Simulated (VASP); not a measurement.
A run of VASP 6.6.1 is set up as follows.

File INCAR:

```
PREC     = Accurate       # precision mode
ENCUT    = 600            # plane-wave cutoff, eV
EDIFF    = 1E-6           # SCF threshold, eV
ISMEAR   = -1             # smearing method
SIGMA    = 0.05           # smearing width, eV
LREAL    = F              # projectors in reciprocal space
LASPH    = T              # aspherical terms in the spheres
NELM     = 120            # most SCF steps
ALGO     = Normal         # electronic algorithm
ISIF     = 2              # what is computed and relaxed
LWAVE    = F              # write WAVECAR
LCHARG   = F              # write CHGCAR
NBANDS   = 16             # bands
GGA_COMPAT= F
```

The input KPOINTS:

```
Automatic mesh
0
Gamma
  17 17 17
```

Contents of POSCAR:

```
GaN
1.0
    0.0000000000      2.1346484429      2.1346484429
    2.1346484429      0.0000000000      2.1346484429
    2.1346484429      2.1346484429      0.0000000000
Ga N
1 1
Direct
    0.0000000000      0.0000000000      0.0000000000
    0.2500000000      0.2500000000      0.2500000000
```

Potentials or basis: VASP PAW LDA potentials, release 64 (Ga_d, N).

Run with:

```console
$ cat potpaw_LDA.64/Ga_d/POTCAR potpaw_LDA.64/N/POTCAR > POTCAR
$ mpirun -np 1 vasp_std > vasp.out
```

(1) What does it give for the band gap on the k mesh?

(2) Predict the pressure.

Answers

(1) 2.80 eV.

(2) 35.6 GPa.

Caveat: the cell stands under pressure; an odd mesh through Γ misses points on the zone boundary, where band edges can lie.

The LDA single point behind this (2 atoms in its input) needed 26 s on one MPI rank of Intel Xeon 8481C. The host was shared with other jobs.
